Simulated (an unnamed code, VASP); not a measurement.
**CaO in VASP and in the unnamed code**

```xyz
2
Lattice="0.0000 2.4133 2.4133 2.4133 0.0000 2.4133 2.4133 2.4133 0.0000" Properties=species:S:1:pos:R:3 pbc="T T T"
Ca    2.4133    2.4133    2.4133
O     0.0000    0.0000    0.0000
```

Alike in both runs: task single point; functional r2SCAN; k mesh 8 × 8 × 8; occupations gaussian, width 0.05 eV; no spin polarisation.

```csv
,VASP,unnamed code
version,VASP 6.6.1,unnamed code
potentials or method,"VASP PAW PBE potentials, release 64 (Ca_sv, O_h)","scalar-relativistic, plane waves, PAW"
plane-wave cutoff (eV),1480,500
valence electrons in the cell,16,16
```

|  | VASP | unnamed code | unnamed code less VASP |
| --- | --- | --- | --- |
| gap on the k mesh at the Fermi level (eV) | 4.20 | 4.20 | +0.006 |
| least direct gap on the mesh (eV) | 4.57 | 4.58 | +0.009 |
| pressure (GPa) | -1.3 | -2.2 | -0.91 |

VASP's potentials were made for PBE, not for r2SCAN.

Run times:

- unnamed code: 0.63 s of wall time on 4 threads of an Arm Neoverse V2, started by `dft run input.yaml --threads 4 --pin off --max-ram 8192MiB --backend cpu --events-out ev --progress --plain --runs-dir out`.

Each time is that of a single run on a host shared with other jobs, which can slow it. A run may also have computed things that aren't shown. The unnamed code was a development build. These times show the scale of the cost.
